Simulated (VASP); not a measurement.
Input of a VASP 6.6.1 run:

The input INCAR:

```
SYSTEM = InP
PREC = Accurate
ENCUT = 500
EDIFF = 1E-6
ISMEAR = 1
SIGMA = 0.1
LREAL = .FALSE.
LASPH = .TRUE.
NELM = 120
ALGO = Normal
ISIF = 2
LWAVE = .FALSE.
LCHARG = .TRUE.
GGA = PE
LELF = .TRUE.
LVHAR = .TRUE.
NBANDS = 16
GGA_COMPAT = .FALSE.
```

Contents of KPOINTS:

```
Automatic mesh
0
G
  3 3 3
  0 0 0
```

Contents of POSCAR:

```
InP
1.0
    0.0000000000      2.9305000000      2.9305000000
    2.9305000000      0.0000000000      2.9305000000
    2.9305000000      2.9305000000      0.0000000000
In P
1 1
Direct
    0.0018432577      0.0009610277     -0.0034988550
    0.2431670529      0.2464374681      0.2629701830
```

Potentials or basis: VASP PAW PBE potentials, release 64 (In_d, P).

The run is started by

```bash
$ cat potpaw_PBE.64/In_d/POTCAR potpaw_PBE.64/P/POTCAR > POTCAR
$ mpirun -np 1 vasp_std > vasp.out
```

(1) Estimate the band gap on the k mesh.

(2) What does it give for the pressure?

(3) What does it give for the largest force?

Answers

(1) 0.60 eV, direct.

(2) 4.2 GPa.

(3) 0.523 eV/Å.

Caveat: the k points lie up to 0.62 Å⁻¹ apart; spin-orbit coupling is left out, which moves the levels of the heavy elements.

The PBE single point behind this (2 atoms in its input) took 9 s (wall time) on one MPI rank of Intel Xeon 6975P-C (Granite Rapids). The host was shared with other jobs.
